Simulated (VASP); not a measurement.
# Lu (P6_3/mmc) in VASP: notebook

Aim: see how the results for Lu move with the level of theory and the settings. Levels: RPBE, PBE. Tasks: single point.

All numbers are computed with VASP 6.6.1; they aren't measurements. Logs are shortened: lines on timing, memory, paths and dates and some standing lists are left out, and cuts for length are marked.

### Step 1. The cell of the first run

It takes space group P6_3/mmc (No. 194, hexagonal). Conventional cell: a = 3.503 Å, b = 3.503 Å, c = 5.551 Å, α = 90.00°, β = 90.00°, γ = 120.00°. Within 4.5 Å of Lu (site symmetry -6m2) lie 12 Lu at 3.43 to 3.50 Å.

### Step 2. Single point, RPBE

The input, POSCAR:

```
Lu
1.0
    3.5031000000      0.0000000000      0.0000000000
   -1.7515500000      3.0337735920      0.0000000000
    0.0000000000      0.0000000000      5.5509000000
Lu
2
Direct
    0.6666666667      0.3333333333      0.7500000000
    0.3333333333      0.6666666667      0.2500000000
```

The input, INCAR.step1:

```
SYSTEM = Lu
PREC = Accurate ; ENCUT = 520
EDIFF = 1E-6 ; ISMEAR = -1
SIGMA = 0.05 ; LREAL = .False.
LASPH = .True. ; NELM = 80
ALGO = Fast ; ISIF = 2
LWAVE = .False. ; LCHARG = .True.
GGA = RP ; NBANDS = 32
```

The input, KPOINTS.step1:

```
regular mesh
0
Gamma
  5 5 3
  0 0 0
```

The input, INCAR.step2:

```
SYSTEM = Lu
PREC = Accurate ; ENCUT = 520
EDIFF = 1E-6 ; ISMEAR = -5
SIGMA = 0.05 ; LREAL = .False.
LASPH = .True. ; NELM = 80
ALGO = Fast ; ISIF = 2
LWAVE = .False. ; LCHARG = .False.
GGA = RP ; LORBIT = 10
NBANDS = 32 ; NEDOS = 2001
ICHARG = 11
```

The input, KPOINTS.step2:

```
regular mesh
0
Gamma
  8 8 5
  0 0 0
```

Potentials or basis: VASP PAW PBE potentials, release 64 (Lu).

Started as:

```bash
cat potpaw_PBE.64/Lu/POTCAR > POTCAR
cp INCAR.step1 INCAR
cp KPOINTS.step1 KPOINTS
mpirun -np 1 vasp_std > vasp.out
cp INCAR.step2 INCAR
cp KPOINTS.step2 KPOINTS
mpirun -np 1 vasp_std > vasp.out
```

OUTCAR:

```text
SYSTEM = Lu
   PREC = Accurate
   ENCUT = 520
   EDIFF = 1E-6
   ISMEAR = -5
   LREAL = .False.
   LASPH = .True.
   NELM = 80
   ISIF = 2
   GGA = RP
   LORBIT = 10
   ICHARG = 11

 ion  position               nearest neighbor table
   1  0.667  0.333  0.750-   2 3.43   2 3.43   2 3.43   2 3.43   2 3.43   2 3.43
   2  0.333  0.667  0.250-   1 3.43   1 3.43   1 3.43   1 3.43   1 3.43   1 3.43

  LATTYP: Found a hexagonal cell.
 ALAT       =     3.5031000000
 C/A-ratio  =     1.5845679541

  Lattice vectors:

 A1 = (   3.5031000000,   0.0000000000,   0.0000000000)
 A2 = (  -1.7515500000,   3.0337735920,   0.0000000000)
 A3 = (   0.0000000000,   0.0000000000,   5.5509000000)

Analysis of symmetry for initial positions (statically):
=====================================================================
 Subroutine PRICEL returns:
 Original cell was already a primitive cell.

 Routine SETGRP: Setting up the symmetry group for a
 hexagonal supercell.

 Subroutine GETGRP returns: Found 24 space group operations
 (whereof 12 operations were pure point group operations)
 out of a pool of 24 trial point group operations.

The static configuration has the point symmetry D_3d.
 The point group associated with its full space group is D_6h.

Analysis of symmetry for dynamics (positions and initial velocities):
=====================================================================
 Subroutine PRICEL returns:
 Original cell was already a primitive cell.

 Routine SETGRP: Setting up the symmetry group for a
 hexagonal supercell.

 Subroutine GETGRP returns: Found 24 space group operations
 (whereof 12 operations were pure point group operations)
 out of a pool of 24 trial point group operations.

The dynamic configuration has the point symmetry D_3d.
 The point group associated with its full space group is D_6h.

 Subroutine INISYM returns: Found 24 space group operations
 (whereof 12 operations are pure point group operations),
 and found     1 'primitive' translations

----------------------------------------------------------------------------------------

                                     Primitive cell

  volume of cell :      58.9928

  direct lattice vectors                    reciprocal lattice vectors
     3.503100000  0.000000000  0.000000000     0.285461448  0.164811244  0.000000000
    -1.751550000  3.033773592  0.000000000     0.000000000  0.329622488  0.000000000
     0.000000000  0.000000000  5.550900000     0.000000000  0.000000000  0.180150967

  length of vectors
     3.503100000  3.503100000  5.550900000     0.329622488  0.329622488  0.180150967

  position of ions in fractional coordinates (direct lattice)
     0.666666667  0.333333333  0.750000000
     0.333333333  0.666666667  0.250000000

  ion indices of the primitive-cell ions
   primitive index   ion index
                 1           1
                 2           2

----------------------------------------------------------------------------------------

 KPOINTS: regular mesh

Automatic generation of k-mesh.
 Grid dimensions read from file:
 generate k-points for:    8    8    5

 Generating k-lattice:

  Cartesian coordinates                     Fractional coordinates (reciprocal lattice)
     0.035682681  0.020601406  0.000000000     0.125000000 -0.000000000  0.000000000
     0.000000000  0.041202811  0.000000000     0.000000000  0.125000000  0.000000000
     0.000000000  0.000000000  0.036030193     0.000000000  0.000000000  0.200000000

  Length of vectors
     0.041202811  0.041202811  0.036030193

  Shift w.r.t. Gamma in fractional coordinates (k-lattice)
     0.000000000  0.000000000  0.000000000

 TETIRR: Found    308 inequivalent tetrahedra from     1920

 Subroutine IBZKPT returns following result:
 ===========================================

 Found     30 irreducible k-points:

 Following reciprocal coordinates:
            Coordinates               Weight
  0.000000  0.000000  0.000000      1.000000
  0.125000  0.000000  0.000000      6.000000
  0.250000  0.000000  0.000000      6.000000
  0.375000  0.000000  0.000000      6.000000
  0.500000  0.000000  0.000000      3.000000
  0.125000  0.125000  0.000000      6.000000
[... 16 lines left out ...]
  0.250000  0.000000  0.400000     12.000000
  0.375000  0.000000  0.400000     12.000000
 [... further k-points ...]
   k-points           NKPTS =     30   k-points in BZ     NKDIM =     30   number of bands    NBANDS=     32
   number of dos      NEDOS =   2001   number of ions     NIONS =      2
   total plane-waves  NPLWV =  32928
   dimension x,y,z NGX =    28 NGY =   28 NGZ =   42
   dimension x,y,z NGXF=    56 NGYF=   56 NGZF=   84
   ions per type =               2
   NGX,Y,Z   is equivalent  to a cutoff of  13.29, 13.29, 12.58 a.u.
   NGXF,Y,Z  is equivalent  to a cutoff of  26.58, 26.58, 25.16 a.u.
 SYSTEM =  Lu
   PREC   = accura    normal or accurate (medium, high low for compatibility)
   ISTART =      0    job   : 0-new  1-cont  2-samecut
   ICHARG =     11    charge: 1-file 2-atom 10-const
   ISPIN  =      1    spin polarized calculation?
   LNONCOLLINEAR =      F non collinear calculations
   LSORBIT =      F    spin-orbit coupling
   LASPH  =      T    aspherical Exc in radial PAW
   ENCUT  =  520.0 eV  38.22 Ry    6.18 a.u.   6.51  6.51 10.32*2*pi/ulx,y,z
   NELM   =     80;   NELMIN=  2; NELMDL=  0     # of ELM steps
   EDIFF  = 0.1E-05   stopping-criterion for ELM
   LREAL  =      F    real-space projection
   EDIFFG = 0.1E-04   stopping-criterion for IOM
   NSW    =      0    number of steps for IOM
   IBRION =     -1    ionic relax: 0-MD 1-quasi-New 2-CG
   NFREE  =      0    steps in history (QN), initial steepest desc. (CG)
   ISIF   =      2    stress and relaxation
   ISYM   =      2    0-nonsym 1-usesym 2-fastsym
   POTIM  = 0.5000    time-step for ionic-motion
   TEBEG  =    0.0;   TEEND  =   0.0 temperature during run
   PSTRESS=    0.0 pullay stress
   NELECT =      50.0000    total number of electrons
   NUPDOWN=      -1.0000    fix difference up-down
   EMIN   =  10.00;   EMAX   =-10.00  energy-range for DOS
   EFERMI =   0.00;   METHOD = LEGACY
   ISMEAR =    -5;   SIGMA  =   0.05  broadening in eV -4-tet -1-fermi 0-gaus
   EFERMI_NEDOS =   21; number of points for ismear=-14 and -15
   IALGO  =     68    algorithm
   IMIX   =      4    mixing-type and parameters
     AMIX     =   0.40;   BMIX     =  1.00
     AMIX_MAG =   1.60;   BMIX_MAG =  1.00
  volume/ion in A,a.u.               =      29.50       199.05
  Fermi-wavevector in a.u.,A,eV,Ry     =   1.549287  2.927727 32.657919  2.400289
  Thomas-Fermi vector in A             =   2.654115
   LORBIT       =     10    0 simple, 1 ext, 2 COOP (PROOUT), +10 PAW based schemes
   GGA     = RP    functional components
   LHFCALC =     F    Hartree Fock is set to
   AEXX    =    0.0000 exact exchange contribution
   IVDW    =     0    specifies the selected vdW correction
   LEPSILON=     F    determine dielectric tensor
   LRPA    =     F    only Hartree local field effects (RPA)
 non-spin polarized calculation
 RMM-DIIS sequential band-by-band and
 Fermi weights with tetrahedron method with Bloechl corrections
  energy-cutoff  :      520.00
  volume of cell :       58.99
 maximum number of plane-waves:      1617
 NGX is ok and might be reduce to    28

 number of electron      49.9999998 magnetization

 Free energy of the ion-electron system (eV)
  ---------------------------------------------------
  ext. energy  EPLUGINS =         0.00000000
  ---------------------------------------------------
  free energy    TOTEN  =        -8.35617315 eV

  energy without entropy =       -8.35617315  energy(sigma->0) =       -8.35617315

 E-fermi :   2.2736     XC(G=0): -10.4575

 val. band max:        2.2719539442   @ k =   0.5000   0.0000   0.4000
 cond. band min:       2.2748959827   @ k =   0.3750   0.2500   0.4000
 fundamental gap:      0.0029420385
 Fermi energy:         2.2735745971

 k-point     1 :       0.0000    0.0000    0.0000
  band No.  band energies     occupation
      1     -53.9759      2.00000
      2     -53.9446      2.00000
      3     -24.8898      2.00000
      4     -24.4752      2.00000
      5     -24.4752      2.00000
      6     -24.4005      2.00000
[... 24 lines left out ...]
     31       5.8360      0.00000
     32       5.8363      0.00000

 k-point     2 :       0.1250    0.0000    0.0000
  band No.  band energies     occupation
      1     -53.9726      2.00000
      2     -53.9433      2.00000
      3     -24.8666      2.00000
      4     -24.5228      2.00000
      5     -24.4911      2.00000
      6     -24.4503      2.00000
[... 24 lines left out ...]
     31       5.4882      0.00000
     32       5.5809      0.00000

 k-point     3 :       0.2500    0.0000    0.0000
  band No.  band energies     occupation
      1     -53.9640      2.00000
      2     -53.9407      2.00000
      3     -24.8043      2.00000
      4     -24.6383      2.00000
      5     -24.5659      2.00000
      6     -24.5276      2.00000
[... 24 lines left out ...]
     31       6.1464      0.00000
     32       6.5359      0.00000

 k-point     4 :       0.3750    0.0000    0.0000
  band No.  band energies     occupation
      1     -53.9544      2.00000
      2     -53.9391      2.00000
      3     -24.7542      2.00000
      4     -24.7247      2.00000
      5     -24.6755      2.00000
      6     -24.5624      2.00000
[... 654 lines left out ...]
     31       7.0409      0.00000
     32       7.0951      0.00000

 k-point    23 :       0.2500    0.0000    0.4000
  band No.  band energies     occupation
      1     -53.9560      2.00000
      2     -53.9488      2.00000
      3     -24.7475      2.00000
      4     -24.6771      2.00000
      5     -24.5412      2.00000
      6     -24.4926      2.00000
[... 24 lines left out ...]
     31       7.1105      0.00000
     32       7.1244      0.00000

 k-point    24 :       0.3750    0.0000    0.4000
  band No.  band energies     occupation
      1     -53.9492      2.00000
      2     -53.9444      2.00000
      3     -24.8141      2.00000
      4     -24.7775      2.00000
      5     -24.5506      2.00000
      6     -24.5222      2.00000
[... 24 lines left out ...]
     31       7.5521      0.00000
     32       7.9926      0.00000

 [... further k-points ...]

------------------------ aborting loop because EDIFF is reached ----------------------------------------

  FORCE on cell =-STRESS in cart. coord.  units (eV):
  Direction    XX          YY          ZZ          XY          YZ          ZX
  --------------------------------------------------------------------------------------
  -------------------------------------------------------------------------------------
  Total        0.4413055      0.4413055     -0.3875177      0.0000000     -0.0000000      0.0000000
  in kB       11.9853525     11.9853525    -10.5245382      0.0000000     -0.0000000      0.0000000
  external PRESSURE =       4.4820556 kB  Pullay stress =       0.0000000 kB

 VOLUME and BASIS-vectors are now :
 -----------------------------------------------------------------------------
  energy-cutoff  :      520.00
  volume of cell :       58.99
      direct lattice vectors                 reciprocal lattice vectors
     3.503100000  0.000000000  0.000000000     0.285461448  0.164811244  0.000000000
    -1.751550000  3.033773592  0.000000000     0.000000000  0.329622488  0.000000000
     0.000000000  0.000000000  5.550900000     0.000000000  0.000000000  0.180150967

 POSITION                                       TOTAL-FORCE (eV/Angst)
 -----------------------------------------------------------------------------------
      1.75155      1.01126      4.16318         0.000000     -0.000000      0.000000
     -0.00000      2.02252      1.38773        -0.000000      0.000000      0.000000
 -----------------------------------------------------------------------------------
    total drift:                               -0.000000      0.000000     -0.000000

  FREE ENERGIE OF THE ION-ELECTRON SYSTEM (eV)
  ---------------------------------------------------
  free  energy   TOTEN  =        -8.3561731514 eV

  energy  without entropy=       -8.3561731514  energy(sigma->0) =       -8.35617315

 total charge

# of ion       s       p       d       f       tot
--------------------------------------------------
    1        2.351   6.049   0.756  13.952  23.109
    2        2.351   6.049   0.756  13.952  23.109
--------------------------------------------------
tot          4.703  12.098   1.512  27.905  46.218
```

Wall time 1.8 min (1 thread of Intel Xeon 8481C, shared host); peak memory 0.2 GiB.

Results:

```
Valence electrons inside the program's atomic spheres : Lu 23.11
```

Levels at points of the mesh, in eV from the Fermi level:
```csv
k point,band 23,band 24,band 25,band 26,band 27,band 28
"(0.00, 0.00, 0.00)",-4.86,-2.38,0.50,2.26,2.26,2.54
"(0.50, 0.00, 0.00)",-2.29,-1.35,-0.81,-0.32,1.54,1.98
```

Caveat: the k points lie up to 0.41 Å⁻¹ apart; the PAW data sets were made with another functional, which shifts forces and pressure a little; spin-orbit coupling is left out, which moves the levels of the heavy elements.

### Step 3. Single point, PBE

POSCAR is that of step 2.

The input, INCAR.step1:

```
ALGO = Normal
EDIFF = 1E-7
ENCUT = 520
GGA = PE
ISIF = 2
ISMEAR = -1
LASPH = T
LCHARG = T
LREAL = F
LWAVE = F
NBANDS = 32
NELM = 100
PREC = Accurate
SIGMA = 0.05
```

The input, KPOINTS.step1:

```
k-points
0
Gamma
  5 5 3
```

The input, INCAR.step2:

```
ALGO = Normal
EDIFF = 1E-7
ENCUT = 520
GGA = PE
ICHARG = 11
ISIF = 2
ISMEAR = -5
LASPH = T
LCHARG = F
LORBIT = 11
LREAL = F
LWAVE = F
NEDOS = 2001
NELM = 100
PREC = Accurate
SIGMA = 0.05
```

The input, KPOINTS.step2:

```
k-points
0
Gamma
  8 8 5
```

Potentials or basis: VASP PAW PBE potentials, release 64 (Lu).

Started as:

```bash
cat potpaw_PBE.64/Lu/POTCAR > POTCAR
cp INCAR.step1 INCAR
cp KPOINTS.step1 KPOINTS
mpirun -np 1 vasp_std > vasp.out
cp INCAR.step2 INCAR
cp KPOINTS.step2 KPOINTS
mpirun -np 1 vasp_std > vasp.out
```

It took 34 s on 1 thread of Intel Xeon 8481C, shared host; peak memory 0.2 GiB.

The run converged. Its results:

- Valence electrons inside the program's atomic spheres: Lu 23.12

Levels at points of the mesh, in eV from the Fermi level:
```
           k point  band 23  band 24  band 25  band 26  band 27  band 28
(0.00, 0.00, 0.00)    -4.86    -2.39     0.54     2.23     2.23     2.50
(0.50, 0.00, 0.00)    -2.30    -1.35    -0.82    -0.30     1.53     1.94
```

Caveat: the k points lie up to 0.41 Å⁻¹ apart; spin-orbit coupling is left out, which moves the levels of the heavy elements.
